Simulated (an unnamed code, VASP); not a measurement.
# W3N in VASP and in the unnamed code

The input INCAR:

```
  PREC = Accurate
  ENCUT = 520
  EDIFF = 1E-6
  ISMEAR = 0
  SIGMA = 0.1
  LREAL = F
  LASPH = T
  NELM = 200
  ALGO = Normal
  ISIF = 2
  LWAVE = F
  LCHARG = F
  ISPIN = 2
  MAGMOM = 0 0 0 3
  LORBIT = 11
  LMAXMIX = 4
  LDIPOL = T
  IDIPOL = 3
  DIPOL = 0.5 0.5 0.358
  GGA = PS
  NBANDS = 36
  GGA_COMPAT = F
  NELMDL = -8
```

The input KPOINTS:

```
Automatic mesh
0
Gamma
  12 12 1
```

The input POSCAR:

```
W3N
1.0
    2.8270069230      0.0000000000      0.0000000000
   -1.4135034615      2.4482598120      0.0000000000
    0.0000000000      0.0000000000     21.6494001869
W N
3 1
Direct
    0.6666666667      0.3333333333      0.1847626246
    0.3333333333      0.6666666667      0.2921453723
    0.0000000000      0.0000000000      0.3995214700
    0.0000000000      0.0000000000      0.5561077943
```

Input for the unnamed code:

```yaml
crystal:
  lattice:
    - [2.827006923, 0.0, 0.0]
    - [-1.4135034615, 2.448259812, 0.0]
    - [0.0, 0.0, 21.6494001869]
  atoms:
    - { symbol: W, position: [0.6666666667, 0.3333333333, 0.1847626246] }
    - { symbol: W, position: [0.3333333333, 0.6666666667, 0.2921453723] }
    - { symbol: W, position: [0.0, 0.0, 0.39952147] }
    - { symbol: "N", position: [0.0, 0.0, 0.5561077943], spin: 3.0 }
basis:
  ecutwfc: 420
kpoints:
  mp_grid: { grid: [12, 12, 1] }
hamiltonian:
  xc: pbesol
scf:
  occupations: { method: gaussian, width: 0.1 }
output:
  forces: true
  eigenvalues: true
  populations: true
  write_density: true
  write_potential: true
  elf: true
  volumetric_format: npy
magnetization:
  spin_polarized: true
efield:
  axis: 3
  dipole_correction: true
  ramp_width: 0.04
```

Alike in both runs: task single point; functional PBEsol; k mesh 12 × 12 × 1; occupations gaussian, width 0.1 eV; collinear spin.

|  | VASP | unnamed code |
| --- | --- | --- |
| version | VASP 6.6.1 | unnamed code |
| potentials or method | VASP PAW PBE potentials, release 64 (W_sv, N) | scalar-relativistic, plane waves, PAW |
| plane-wave cutoff (eV) | 520 | 420 |
| valence electrons in the cell | 47 | 47 |

```csv
,VASP,unnamed code,unnamed code less VASP
gap on the k mesh at the Fermi level (eV),none,none,-
rms of the force components (eV/Å),0.203,0.196,-0.0066
net moment per atom (μB),0.72,0.72,0.000
size of the moment on the site where the two differ most (μB),1.89,2.61,+0.721
```

VASP's potentials were made for PBE, not for PBEsol. Site moments also hang on the region over which each program counts them. Atom by atom the forces differ by 0.012 eV/Å (rms over components). A gap of «none» marks a metal or a gap that the smearing closes. The unnamed code's warnings: xc potential rough in thin density.

Spin-orbit coupling is off throughout.

Run times:

|  | VASP | unnamed code |
| --- | --- | --- |
| wall time | not given | 20 s |
| run on | 1 core | 1 thread |
| processor | virtual AMD Turin | Intel Xeon Platinum 8375C (Ice Lake) |
| launch command | `mpirun -np 1 vasp_std > vasp.out` | `dft run input.yaml --threads 1 --pin off --max-ram 3072MiB --backend cpu --events-out ev --progress --plain --runs-dir out` |

Each run was timed once on a host shared with other jobs, which can slow it. A run may also have computed things that aren't shown. The unnamed code was a development build.
